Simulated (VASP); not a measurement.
# CuI (F-43m) in VASP: notebook, part 3 of 3

VASP 6.6.1. The steps go on from the part before.

**4. Relaxation of cell and atoms, r2SCAN, target pressure 2 GPa, at which the enthalpy is minimised**

This run uses another cell than the first one, of 27.32 Å³/atom.

POSCAR

```
CuI
1.0
    0.0000000000      3.0116922592      3.0116922592
    3.0116922592      0.0000000000      3.0116922592
    3.0116922592      3.0116922592      0.0000000000
Cu I
1 1
Direct
    0.7500000000      0.7500000000      0.7500000000
    0.0000000000      0.0000000000      0.0000000000
```

INCAR.step1

```
PREC = Accurate ; ENCUT = 600
ISMEAR = 0 ; SIGMA = 0.01
LREAL = False ; LASPH = True
NELM = 100 ; GGA = PE
ALGO = Normal ; EDIFF = 1E-4
LWAVE = True ; LCHARG = False
```

INCAR.step2

```
PREC = Accurate ; ENCUT = 600
EDIFF = 1E-7 ; ISMEAR = 0
SIGMA = 0.01 ; LREAL = False
LASPH = True ; NELM = 100
ALGO = Normal ; ISIF = 3
LWAVE = False ; LCHARG = False
METAGGA = R2SCAN ; LMIXTAU = True
IBRION = 2 ; NSW = 100
EDIFFG = -0.002 ; PSTRESS = 20.0
ISTART = 1
```

KPOINTS

```
regular mesh
0
Gamma
  6 6 6
```

Potentials or basis: VASP PAW PBE potentials, release 64 (Cu, I).

Command:

```
> cat potpaw_PBE.64/Cu/POTCAR potpaw_PBE.64/I/POTCAR > POTCAR
> cp INCAR.step1 INCAR
> mpirun -np 1 vasp_std > vasp.out
> cp INCAR.step2 INCAR
> mpirun -np 1 vasp_std > vasp.out
```

OUTCAR:

```text
PREC = Accurate
   ENCUT = 600
   EDIFF = 1E-7
   ISMEAR = 0
   LREAL = False
   LASPH = True
   NELM = 100
   ISIF = 3
   METAGGA = R2SCAN
   IBRION = 2
   NSW = 100
   EDIFFG = -0.002
   PSTRESS = 20.0
   ISTART = 1

 ion  position               nearest neighbor table
   1  0.750  0.750  0.750-   2 2.61   2 2.61   2 2.61   2 2.61
   2  0.000  0.000  0.000-   1 2.61   1 2.61   1 2.61   1 2.61

  LATTYP: Found a face centered cubic cell.
 ALAT       =     6.0233845184

  Lattice vectors:

 A1 = (   0.0000000000,   3.0116922592,   3.0116922592)
 A2 = (   3.0116922592,   0.0000000000,   3.0116922592)
 A3 = (   3.0116922592,   3.0116922592,   0.0000000000)
[... 174 lines left out ...]
  --------------------------------------------------------------------------------------
  -------------------------------------------------------------------------------------
  Total       -0.0040512     -0.0040512     -0.0040512      0.0000000      0.0000000      0.0000000
  in kB       -0.1188048     -0.1188048     -0.1188048      0.0000000      0.0000000      0.0000000
  external PRESSURE =     -20.1188048 kB  Pullay stress =      20.0000000 kB
[... 63 lines left out ...]
--------------------------------------- Ionic step        3  -------------------------------------------

 number of electron      17.9999992 magnetization

 Free energy of the ion-electron system (eV)
  ---------------------------------------------------
  ext. energy  EPLUGINS =         0.00000000
  ---------------------------------------------------
  free energy    TOTEN  =       -35.78179999 eV

  energy without entropy =      -35.78179999  energy(sigma->0) =      -35.78179999

 E-fermi :   4.9940     XC(G=0):  -9.7555

 val. band max:        4.9490357881   @ k =   0.0000   0.0000   0.0000
 cond. band min:       6.7519277130   @ k =   0.0000   0.0000   0.0000
 fundamental gap:      1.8028919249
 Fermi energy:         4.9940136644

 k-point     1 :       0.0000    0.0000    0.0000
  band No.  band energies     occupation
      1      -9.9247      2.00000
      2       0.8547      2.00000
      3       0.8548      2.00000
      4       0.8548      2.00000
      5       2.8418      2.00000
      6       2.8418      2.00000
      7       4.9490      2.00000
      8       4.9490      2.00000
      9       4.9490      2.00000
     10       6.7519      0.00000
     11      10.1147      0.00000
     12      10.1147      0.00000
     13      10.1147      0.00000
[... 271 lines left out ...]
  energy  without entropy=      -35.7817999942  energy(sigma->0) =      -35.78179999

  enthalpy is  TOTEN    =       -35.1277419037 eV   P V=        0.6540580905

 reached required accuracy - stopping structural energy minimisation
```

OSZICAR.step1:

```text
N       E                     dE             d eps       ncg     rms          rms(c)
DAV:   1     0.104551286893E+03    0.10455E+03   -0.84837E+03   416   0.168E+03
DAV:   2     0.212041095506E+01   -0.10243E+03   -0.95529E+02   416   0.281E+02
DAV:   3    -0.554498457685E+01   -0.76654E+01   -0.75269E+01   574   0.867E+01
DAV:   4    -0.577135856682E+01   -0.22637E+00   -0.22622E+00   454   0.130E+01
DAV:   5    -0.578244174268E+01   -0.11083E-01   -0.11082E-01   602   0.340E+00    0.542E+00
DAV:   6    -0.570234472630E+01    0.80097E-01   -0.36074E+00   429   0.561E+01    0.350E+00
DAV:   7    -0.555468714141E+01    0.14766E+00   -0.82142E-01   461   0.334E+01    0.173E+00
DAV:   8    -0.555711603829E+01   -0.24289E-02   -0.49855E-02   612   0.381E+00    0.485E-01
DAV:   9    -0.555403236515E+01    0.30837E-02   -0.14660E-02   517   0.393E+00    0.150E-01
DAV:  10    -0.555421782139E+01   -0.18546E-03   -0.78754E-04   491   0.235E-01    0.597E-02
DAV:  11    -0.555424662897E+01   -0.28808E-04   -0.36464E-04   516   0.600E-01
   1 F= -.55542466E+01 E0= -.55542466E+01  d E =-.474525E-44
```

Run time: 1.9 min. Hardware: 1 thread of Intel Xeon 8481C, shared host; peak memory 0.23 GiB.

Results:

```yaml
Free_energy: -35.7818 eV
Relaxed_volume: 26.20 Å³/atom
Relaxed_cell: a = 4.200 Å, b = 4.200 Å, c = 4.200 Å, α = 60.00°, β = 60.00°, γ = 60.00°
Space_group_after_relaxing_to_0.1_Å: F-43m (No. 216)
Energy_change_on_relaxing_the_run_minimises_the_enthalpy: +6.7 meV/atom
Ionic_steps: 3
Pressure_after_relaxing: 2.0 GPa
Band_gap_on_the_k_mesh: 1.80 eV
```

Step by step:
| step | energy change (eV) | largest force (eV/Å) | pressure (GPa) | volume (Å³) |
| --- | --- | --- | --- | --- |
| 1 | 0.0000 | 0.0000 | -0.01 | 54.63 |
| 2 | 0.0193 | 0.0000 | 2.45 | 51.97 |
| 3 | 0.0133 | 0.0000 | 1.99 | 52.40 |

Final structure:
```cif
data_structure
_symmetry_space_group_name_H-M 'P 1'
_symmetry_Int_Tables_number 1
_cell_length_a 4.2002
_cell_length_b 4.2002
_cell_length_c 4.2002
_cell_angle_alpha 60.000
_cell_angle_beta 60.000
_cell_angle_gamma 60.000
_cell_volume 52.40
loop_
_atom_site_label
_atom_site_type_symbol
_atom_site_fract_x
_atom_site_fract_y
_atom_site_fract_z
_atom_site_occupancy
Cu1 Cu 0.75000 0.75000 0.75000 1
I1 I 0.00000 0.00000 0.00000 1
```

Levels at points of the mesh, in eV from the valence-band top:
```
           k point  band 7  band 8  band 9  band 10  band 11  band 12
(0.00, 0.00, 0.00)    0.00    0.00    0.00     1.80     5.17     5.17
(0.50, 0.00, 0.00)   -2.03   -0.82   -0.82     2.60     5.70     5.70
(0.50, 0.50, 0.00)   -2.01   -1.73   -1.73     2.82     3.14    10.27
```

Caveat: the cell is relaxed towards a set pressure, so the run minimises the enthalpy, not the energy; the PAW data sets were made with another functional, which shifts forces and pressure a little; spin-orbit coupling is left out, which moves the levels of the heavy elements.

**5. Relaxation of cell and atoms, r2SCAN, target pressure 4 GPa, at which the enthalpy is minimised**

This run uses another cell than the first one, of 27.32 Å³/atom.

POSCAR is that of step 4.

INCAR.step1

```
ALGO = Normal
EDIFF = 1E-4
ENCUT = 600
GGA = PE
ISMEAR = 0
LASPH = True
LCHARG = False
LREAL = False
LWAVE = True
NELM = 80
PREC = Accurate
SIGMA = 0.01
```

INCAR.step2

```
ALGO = Normal
EDIFF = 1E-7
EDIFFG = -0.002
ENCUT = 600
IBRION = 2
ISIF = 3
ISMEAR = 0
ISTART = 1
LASPH = True
LCHARG = False
LMIXTAU = True
LREAL = False
LWAVE = False
METAGGA = R2SCAN
NELM = 80
NSW = 100
PREC = Accurate
PSTRESS = 40.0
SIGMA = 0.01
```

KPOINTS

```
k-points
0
Gamma
  6 6 6
```

Command:

```
> cat potpaw_PBE.64/Cu/POTCAR potpaw_PBE.64/I/POTCAR > POTCAR
> cp INCAR.step1 INCAR
> mpirun -np 1 vasp_std > vasp.out
> cp INCAR.step2 INCAR
> mpirun -np 1 vasp_std > vasp.out
```

Run time: 3 min. Hardware: 1 thread of Intel Xeon 8481C, shared host; peak memory 0.24 GiB.

It converged, with:

| Quantity | Value |
| --- | --- |
| Free energy | -35.7491 eV |
| Relaxed volume | 25.32 Å³/atom |
| Relaxed cell | a = 4.153 Å, b = 4.153 Å, c = 4.153 Å, α = 60.00°, β = 60.00°, γ = 60.00° |
| Space group after relaxing (to 0.1 Å) | F-43m (No. 216) |
| Energy change on relaxing (the run minimises the enthalpy) | +23.0 meV/atom |
| Ionic steps | 3 |
| Pressure after relaxing | 4.0 GPa |
| Band gap on the k mesh | 1.92 eV |

The path:
| step | energy change (eV) | largest force (eV/Å) | pressure (GPa) | volume (Å³) |
| --- | --- | --- | --- | --- |
| 1 | 0.0000 | 0.0000 | -0.01 | 54.63 |
| 2 | 0.0831 | 0.0000 | 5.65 | 49.40 |
| 3 | 0.0461 | 0.0000 | 4.00 | 50.63 |

Final structure:
```xyz
2
Lattice="0.0000 2.9363 2.9363 2.9363 0.0000 2.9363 2.9363 2.9363 0.0000" Properties=species:S:1:pos:R:3 pbc="T T T"
Cu    4.4045    4.4045    4.4045
I     0.0000    0.0000    0.0000
```

Levels at points of the mesh, in eV from the valence-band top:
```csv
k point,band 7,band 8,band 9,band 10,band 11,band 12
"(0.00, 0.00, 0.00)",0.00,0.00,0.00,1.92,5.12,5.12
"(0.50, 0.00, 0.00)",-2.20,-0.88,-0.88,2.63,5.66,5.66
"(0.50, 0.50, 0.00)",-2.17,-1.87,-1.87,2.75,3.10,10.56
```

Caveat: the cell is relaxed towards a set pressure, so the run minimises the enthalpy, not the energy; the PAW data sets were made with another functional, which shifts forces and pressure a little; spin-orbit coupling is left out, which moves the levels of the heavy elements.

**6. Overview**

```tsv
task	cell	cutoff (eV)	gap on the mesh (eV)	pressure (GPa)
single point	a = 4.095 Å, angles 60.0°, 2 atoms	520	2.06	6.9
single point	a = 4.202 Å, angles 60.0°, 2 atoms	520	1.80	1.9
relaxation of cell and atoms	relaxed to 2 GPa from a = 4.259 Å, angles 60.0°, 2 atoms	600	1.80	2.0
relaxation of cell and atoms	relaxed to 4 GPa from a = 4.259 Å, angles 60.0°, 2 atoms	600	1.92	4.0
```

Alike in all rows: level r2SCAN; potentials or basis VASP PAW PBE potentials, release 64 (Cu, I); no spin polarisation; k mesh 6 × 6 × 6; smearing gaussian 0.01 eV.

Caveats: the PAW data sets were made with another functional, which shifts forces and pressure a little; spin-orbit coupling is left out, which moves the levels of the heavy elements; the cell is relaxed towards a set pressure, so the run minimises the enthalpy, not the energy (at least some runs); the cell stands under pressure (at least some runs).

Absolute energies hang on the potentials; compare differences alone.
